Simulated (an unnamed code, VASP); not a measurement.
## C in VASP and in the unnamed code

The input INCAR:

```
ALGO = Normal
EDIFF = 1E-7
ENCUT = 520
GGA = CA
ISIF = 2
ISMEAR = 0
LASPH = True
LCHARG = False
LREAL = False
LWAVE = False
NBANDS = 11
NELM = 80
PREC = Accurate
SIGMA = 0.03
```

Contents of KPOINTS:

```
k-points
0
Gamma
  18 18 18
```

Contents of POSCAR:

```
C
1.0
    0.0000000000      2.1166507492      3.3597492418
    1.2227846677      0.0000000000      3.3597492418
    1.2227846677      2.1166507492      0.0000000000
C
2
Direct
    0.1667065656      0.8332934344      0.1667065656
    0.8332934344      0.1667065656      0.8332934344
```

Input for the unnamed code:

```yaml
crystal:
  lattice:
    - [0.0, 2.1166507492, 3.3597492418]
    - [1.2227846677, 0.0, 3.3597492418]
    - [1.2227846677, 2.1166507492, 0.0]
  atoms:
    - { symbol: C, position: [0.1667065656, 0.8332934344, 0.1667065656] }
    - { symbol: C, position: [0.8332934344, 0.1667065656, 0.8332934344] }
basis:
  ecutwfc: 420
kpoints:
  mp_grid: { grid: [18, 18, 18] }
hamiltonian:
  xc: lda
scf:
  occupations: { method: gaussian, width: 0.03 }
output:
  forces: true
  stress: true
  eigenvalues: true
```

Alike in both runs: task single point; functional LDA; k mesh 18 × 18 × 18; occupations gaussian, width 0.03 eV; no spin polarisation.

|  | VASP | unnamed code |
| --- | --- | --- |
| version | VASP 6.6.1 | unnamed code |
| potentials or method | VASP PAW LDA potentials, release 64 (C) | scalar-relativistic, plane waves, PAW |
| plane-wave cutoff (eV) | 520 | 420 |
| valence electrons in the cell | 8 | 8 |

The unnamed code gave:

| Quantity | Value |
| --- | --- |
| gap on the k mesh at the Fermi level (eV) | 0.08 |
| least direct gap on the mesh (eV) | 0.16 |
| pressure (GPa) | 0.0 |
| traceless stress, the component that is largest in VASP (GPa) | 0.00 |

Q: Estimate VASP's values.

A: gap on the k mesh at the Fermi level (eV): 0.08; least direct gap on the mesh (eV): 0.16; pressure (GPa): 0.8; traceless stress, the component that is largest in VASP (GPa): -0.92.

LDA's correlation is that of Perdew and Zunger in VASP and of Perdew and Wang (1992) in the unnamed code.

How long it took:

- unnamed code: 6.9 s of wall time on 1 thread of an Arm Neoverse V2, started by `dft run input.yaml --threads 1 --pin off --max-ram 2560MiB --backend cpu --events-out ev --progress --plain --runs-dir out`.

Each run was timed once on a shared host, so it is rough. A time includes anything else that the run computed. The unnamed code was a development build.
